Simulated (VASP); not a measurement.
# La2Zr2O (I4/mmm) in VASP: a series of runs, part 2 of 2

VASP 6.6.1. The steps go on from the part before.

## (3) Single point, PBE

Input file INCAR:

```
PREC = Accurate ; ENCUT = 520
EDIFF = 1E-7 ; ISMEAR = 0
SIGMA = 0.1 ; LREAL = False
LASPH = True ; NELM = 100
ALGO = Normal ; ISIF = 2
LWAVE = False ; LCHARG = False
GGA = PE ; NBANDS = 34
```

Input file KPOINTS:

```
regular mesh
0
Gamma
  6 6 6
```

Input file POSCAR:

```
La2Zr2O
1.0
   -1.9738624732      1.9738624732      8.1570327763
    1.9738624732     -1.9738624732      8.1570327763
    1.9738624732      1.9738624732     -8.1570327763
La Zr O
2 2 1
Direct
    0.2500000000      0.7500000000      0.5000000000
    0.7500000000      0.2500000000      0.5000000000
    0.4267287585      0.4267287585      0.0000000000
    0.5732712415      0.5732712415      0.0000000000
    0.0000000000      0.0000000000      0.0000000000
```

Potentials or basis: VASP PAW PBE potentials, release 64 (La, Zr_sv, O).

The run is started by

```sh
cat potpaw_PBE.64/La/POTCAR potpaw_PBE.64/Zr_sv/POTCAR potpaw_PBE.64/O/POTCAR > POTCAR
mpirun -np 1 vasp_std > vasp.out
```

OUTCAR:

```text
PREC = Accurate
   ENCUT = 520
   EDIFF = 1E-7
   ISMEAR = 0
   LREAL = False
   LASPH = True
   NELM = 100
   ISIF = 2
   GGA = PE

 ion  position               nearest neighbor table
   1  0.250  0.750  0.500-   2 2.79   2 2.79   2 2.79   2 2.79   3 3.49   4 3.49   4 3.49   3 3.49

   2  0.750  0.250  0.500-   1 2.79   1 2.79   1 2.79   1 2.79   3 3.49   4 3.49   3 3.49   4 3.49

   3  0.427  0.427  0.000-   4 2.39   2 3.49   1 3.49   1 3.49   2 3.49
   4  0.573  0.573  0.000-   3 2.39   1 3.49   2 3.49   2 3.49   1 3.49
   5  0.000  0.000  0.000-
[... 1093 lines left out ...]
  -------------------------------------------------------------------------------------
  Total       -0.0653974     -0.0653974      0.1510061      0.0000000      0.0000000      0.0000000
  in kB       -0.8242241     -0.8242241      1.9031769      0.0000000      0.0000000      0.0000000
  external PRESSURE =       0.0849095 kB  Pullay stress =       0.0000000 kB

 VOLUME and BASIS-vectors are now :
 -----------------------------------------------------------------------------
  energy-cutoff  :      520.00
  volume of cell :      127.12
      direct lattice vectors                 reciprocal lattice vectors
    -1.973862473  1.973862473  8.157032776     0.000000000  0.253310454  0.061296799
     1.973862473 -1.973862473  8.157032776     0.253310454  0.000000000  0.061296799
     1.973862473  1.973862473 -8.157032776     0.253310454  0.253310454  0.000000000

 POSITION                                       TOTAL-FORCE (eV/Angst)
 -----------------------------------------------------------------------------------
      1.97386      0.00000      4.07852         0.000000      0.000000      0.000000
      0.00000      1.97386      4.07852         0.000000      0.000000      0.000000
      0.00000      0.00000      6.96168         0.000000      0.000000     -0.064911
      0.00000      0.00000      9.35238        -0.000000     -0.000000      0.064911
      0.00000      0.00000      0.00000         0.000000      0.000000      0.000000
 -----------------------------------------------------------------------------------
    total drift:                               -0.000000     -0.000000      0.000000

  FREE ENERGIE OF THE ION-ELECTRON SYSTEM (eV)
  ---------------------------------------------------
  free  energy   TOTEN  =       -27.4575840433 eV

  energy  without entropy=      -27.4164978025  energy(sigma->0) =      -27.43704092
```

OSZICAR:

```text
N       E                     dE             d eps       ncg     rms          rms(c)
DAV:   1     0.705539922907E+03    0.70554E+03   -0.20994E+04  2080   0.217E+03
DAV:   2     0.962332252706E+02   -0.60931E+03   -0.58312E+03  2648   0.414E+02
DAV:   3    -0.175460240502E+02   -0.11378E+03   -0.10966E+03  2990   0.228E+02
DAV:   4    -0.396075517729E+02   -0.22062E+02   -0.20651E+02  3896   0.700E+01
[... 12 lines left out ...]
DAV:  17    -0.274575849263E+02   -0.48660E-06   -0.62209E-05  3846   0.338E-02    0.113E-02
DAV:  18    -0.274575853391E+02   -0.41275E-06   -0.85141E-06  3736   0.161E-02    0.809E-03
DAV:  19    -0.274575844064E+02    0.93268E-06   -0.17136E-06  2944   0.604E-03    0.412E-03
DAV:  20    -0.274575841294E+02    0.27702E-06   -0.35886E-07  2000   0.424E-03    0.237E-03
DAV:  21    -0.274575840433E+02    0.86081E-07   -0.46846E-07  2248   0.397E-03
   1 F= -.27457584E+02 E0= -.27437041E+02  d E =-.410862E-01
```

stdout:

```text
POSCAR found type information on POSCAR LaZrO
 POSCAR found :  3 types and       5 ions
 scaLAPACK will be used
 LDA part: xc-table for (Slater+PW92), standard interpolation
 POSCAR, INCAR and KPOINTS ok, starting setup
 FFT: planning ... GRIDC
 FFT: planning ... GRID_SOFT
 FFT: planning ... GRID
 WAVECAR not read
 entering main loop
```

Wall time 7.3 min (1 thread of Intel Xeon 6975P-C (Granite Rapids), shared host); peak memory 0.66 GiB.

Results:

* Free energy: -27.4576 eV
* Pressure: 0.0 GPa
* Largest force: 0.065 eV/Å
* Band gap on the k mesh: zero (bands 26 and 27 overlap by 1.35 eV)

Forces on the atoms (eV/Å):
```
La   0.000  0.000  0.000
La   0.000  0.000  0.000
Zr   0.000  0.000 -0.065
Zr   0.000  0.000  0.065
O    0.000  0.000  0.000
```

Levels at points of the mesh, in eV from the Fermi level:
```csv
k point,band 22,band 23,band 24,band 25,band 26,band 27,band 28,band 29,band 30,band 31
"(0.00, 0.00, 0.00)",-2.71,-1.65,-1.09,-0.80,-0.80,-0.76,-0.01,0.30,0.98,1.71
"(0.50, 0.00, 0.00)",-1.36,-0.54,-0.48,-0.24,0.16,0.18,0.32,0.68,0.86,1.24
"(0.50, 0.50, 0.00)",-1.95,-0.80,-0.23,-0.04,0.21,0.90,0.95,1.02,1.06,1.38
"(0.50, 0.50, 0.50)",-1.65,-1.51,-1.04,-0.95,-0.44,-0.19,-0.19,-0.11,0.09,0.09
```

Caveat: spin-orbit coupling is left out, which moves the levels of the heavy elements.

## (4) Relaxation of cell and atoms, PBE

This run uses another cell than the first one, of 21.22 Å³/atom.

Input file INCAR:

```
  ALGO = Normal
  EDIFF = 1E-6
  EDIFFG = -0.04
  ENCUT = 600
  GGA = PE
  IBRION = 2
  ISIF = 3
  ISMEAR = 0
  LASPH = T
  LCHARG = F
  LREAL = F
  LWAVE = F
  NELM = 100
  NSW = 90
  PREC = Accurate
  SIGMA = 0.1
```

Input file KPOINTS:

```
k-points
0
Gamma
  6 6 6
```

Input file POSCAR:

```
La2Zr2O
1.0
   -1.9822997700      1.9822997700      6.7498439000
    1.9822997700     -1.9822997700      6.7498439000
    1.9822997700      1.9822997700     -6.7498439000
La Zr O
2 2 1
Direct
    0.2500000000      0.7500000000      0.5000000000
    0.7500000000      0.2500000000      0.5000000000
    0.3440000100      0.3440000100      0.0000000000
    0.6559999900      0.6559999900      0.0000000000
    0.0000000000      0.0000000000      0.0000000000
```

The run is started by

```sh
cat potpaw_PBE.64/La/POTCAR potpaw_PBE.64/Zr_sv/POTCAR potpaw_PBE.64/O/POTCAR > POTCAR
mpirun -np 1 vasp_std > vasp.out
```

Run time: 88 min. Hardware: 1 thread of Intel Xeon 6975P-C (Granite Rapids), shared host; peak memory 0.69 GiB.

The run converged. Its results:

| Property | Result |
| --- | --- |
| Free energy | -27.4441 eV |
| Relaxed volume | 25.37 Å³/atom |
| Relaxed cell | a = 8.598 Å, b = 8.598 Å, c = 8.598 Å, α = 153.44°, β = 153.44°, γ = 37.91° |
| Space group after relaxing (to 0.1 Å) | I4/mmm (No. 139) |
| Pressure after relaxing | -0.1 GPa |
| Largest force after relaxing | 0.003 eV/Å |
| Band gap on the k mesh | zero (bands 26 and 27 overlap by 1.35 eV) |

Forces on the atoms (eV/Å):
```
La   0.000  0.000  0.000
La   0.000  0.000  0.000
Zr   0.000  0.000 -0.003
Zr   0.000  0.000  0.003
O    0.000  0.000  0.000
```

Stress tensor (GPa, compression positive):
```
-0.15  0.00  0.00
 0.00 -0.15  0.00
 0.00  0.00  0.13
```

Final structure:
```
CELL_PARAMETERS angstrom
-1.97477 1.97477 8.13172
1.97477 -1.97477 8.13172
1.97477 1.97477 -8.13172
ATOMIC_POSITIONS crystal
La 0.25000 0.75000 0.50000
La 0.75000 0.25000 0.50000
Zr 0.42621 0.42621 0.00000
Zr 0.57379 0.57379 0.00000
O 0.00000 0.00000 0.00000
```

Levels at points of the mesh, in eV from the Fermi level:
| k point | band 23 | band 24 | band 25 | band 26 | band 27 | band 28 | band 29 | band 30 |
| --- | --- | --- | --- | --- | --- | --- | --- | --- |
| (0.00, 0.00, 0.00) | -1.65 | -1.10 | -0.82 | -0.82 | -0.75 | 0.00 | 0.28 | 0.99 |
| (0.50, 0.00, 0.00) | -0.53 | -0.49 | -0.25 | 0.15 | 0.18 | 0.32 | 0.68 | 0.84 |
| (0.50, 0.50, 0.00) | -0.80 | -0.24 | -0.02 | 0.19 | 0.90 | 0.95 | 1.03 | 1.07 |
| (0.50, 0.50, 0.50) | -1.50 | -1.03 | -0.95 | -0.44 | -0.22 | -0.22 | -0.10 | 0.10 |

Caveat: the volume moved by over 15 % at a fixed basis, so the end points are rough; the highest band is partly filled, so the run has too few bands; spin-orbit coupling is left out, which moves the levels of the heavy elements.

## (5) Single point, PBE, collinear spin

Input file INCAR:

```
PREC = Accurate ; ENCUT = 520
EDIFF = 1E-6 ; ISMEAR = 0
SIGMA = 0.1 ; LREAL = F
LASPH = T ; NELM = 150
ALGO = Normal ; ISIF = 2
LWAVE = F ; LCHARG = F
ISPIN = 2 ; MAGMOM = 0 0 1 1 0
LORBIT = 11 ; LMAXMIX = 6
GGA = PE ; NBANDS = 38
```

Input file KPOINTS:

```
regular mesh
0
Gamma
  6 6 6
```

Input file POSCAR:

```
La2Zr2O
1.0
   -1.9738624732      1.9738624732      8.1570327763
    1.9738624732     -1.9738624732      8.1570327763
    1.9738624732      1.9738624732     -8.1570327763
La Zr O
2 2 1
Direct
    0.2500000000      0.7500000000      0.5000000000
    0.7500000000      0.2500000000      0.5000000000
    0.4267287585      0.4267287585      0.0000000000
    0.5732712415      0.5732712415      0.0000000000
    0.0000000000      0.0000000000      0.0000000000
```

The run is started by

```sh
cat potpaw_PBE.64/La/POTCAR potpaw_PBE.64/Zr_sv/POTCAR potpaw_PBE.64/O/POTCAR > POTCAR
mpirun -np 1 vasp_std > vasp.out
```

It took 16 min on 1 thread of Intel Xeon 6975P-C (Granite Rapids), shared host; peak memory 0.92 GiB.

It converged, with:

```yaml
Free_energy: -27.4576 eV
Pressure: 0.0 GPa
Largest_force: 0.064 eV/Å
Band_gap_on_the_k_mesh: zero (filled and empty bands overlap)
Net_moment: 0.00 μB per cell
Valence_electrons_inside_the_program's_atomic_spheres: La 9.25; Zr 9.88; O 4.74
```

Forces in eV/Å, atoms in the order of the input:
```
La   0.000  0.000  0.000
La   0.000  0.000  0.000
Zr   0.000  0.000 -0.064
Zr   0.000  0.000  0.064
O    0.000  0.000  0.000
```

Stress tensor (GPa, compression positive):
```
-0.07  0.00  0.00
 0.00 -0.07  0.00
 0.00  0.00  0.16
```

Levels at points of the mesh, in eV from the Fermi level:
Spin up:
| k point | band 24 | band 25 | band 26 | band 27 | band 28 | band 29 |
| --- | --- | --- | --- | --- | --- | --- |
| (0.00, 0.00, 0.00) | -1.09 | -0.80 | -0.80 | -0.76 | -0.01 | 0.30 |
| (0.50, 0.00, 0.00) | -0.48 | -0.24 | 0.17 | 0.18 | 0.32 | 0.68 |
| (0.50, 0.50, 0.00) | -0.23 | -0.04 | 0.21 | 0.91 | 0.96 | 1.02 |
| (0.50, 0.50, 0.50) | -1.04 | -0.95 | -0.43 | -0.19 | -0.19 | -0.11 |
Spin down:
```tsv
k point	band 23	band 24	band 25	band 26	band 27	band 28	band 29	band 30
(0.00, 0.00, 0.00)	-1.65	-1.09	-0.80	-0.80	-0.76	-0.01	0.30	0.98
(0.50, 0.00, 0.00)	-0.54	-0.48	-0.24	0.16	0.18	0.32	0.68	0.86
(0.50, 0.50, 0.00)	-0.80	-0.23	-0.04	0.21	0.90	0.95	1.02	1.06
(0.50, 0.50, 0.50)	-1.51	-1.04	-0.95	-0.44	-0.19	-0.19	-0.11	0.09
```

Caveat: spin-orbit coupling is left out, which moves the levels of the heavy elements.

## (6) The runs side by side

```csv
task,spin,cell,cutoff (eV),gap on the mesh (eV),pressure (GPa),largest force (eV/Å)
single point,off,"a = 8.621 Å, angles 153.5, 153.5, 37.8°, 5 atoms, atomic positions A",520,none,0.0,0.06
relaxation of cell and atoms,off,"relaxed from a = 7.309 Å, angles 148.5, 148.5, 45.1°, 5 atoms, atomic positions B",600,none,-0.1,-
single point,collinear,"a = 8.621 Å, angles 153.5, 153.5, 37.8°, 5 atoms, atomic positions A",520,none,0.0,0.06
```

Alike in all rows: level PBE; potentials or basis VASP PAW PBE potentials, release 64 (La, Zr_sv, O); k mesh 6 × 6 × 6; smearing gaussian 0.1 eV.

Caveats: spin-orbit coupling is left out, which moves the levels of the heavy elements; the volume moved by over 15 % at a fixed basis, so the end points are rough (at least some runs); the highest band is partly filled, so the run has too few bands (at least some runs).

Absolute energies hang on the potentials; compare differences alone.
